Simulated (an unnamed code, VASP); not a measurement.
One calculation of KBr, two programs

```
CELL_PARAMETERS angstrom
0.00000 3.25817 3.25817
3.25817 0.00000 3.25817
3.25817 3.25817 0.00000
ATOMIC_POSITIONS crystal
K 0.00000 0.00000 0.00000
Br 0.50000 0.50000 0.50000
```

Alike in both runs: task single point; functional HSE06; k mesh 4 × 4 × 4; occupations fermi-dirac, width 0.05 eV; no spin polarisation.

|  | VASP | unnamed code |
| --- | --- | --- |
| version | VASP 6.6.1 | unnamed-code development build |
| potentials or method | VASP PAW PBE potentials, release 64 (K_sv, Br), cutoff 520 eV | plane waves, all-electron PAW datasets generated for the crystal |

The unnamed code gave:

```
gap on the k mesh at the Fermi level (eV) : 5.72
```

Q: Which values does VASP return?

A: gap on the k mesh at the Fermi level (eV): 5.71.

The unnamed code ran all-electron here, and VASP with PAW potentials.

Command: `mpirun -np 1 vasp_std > vasp.out`.
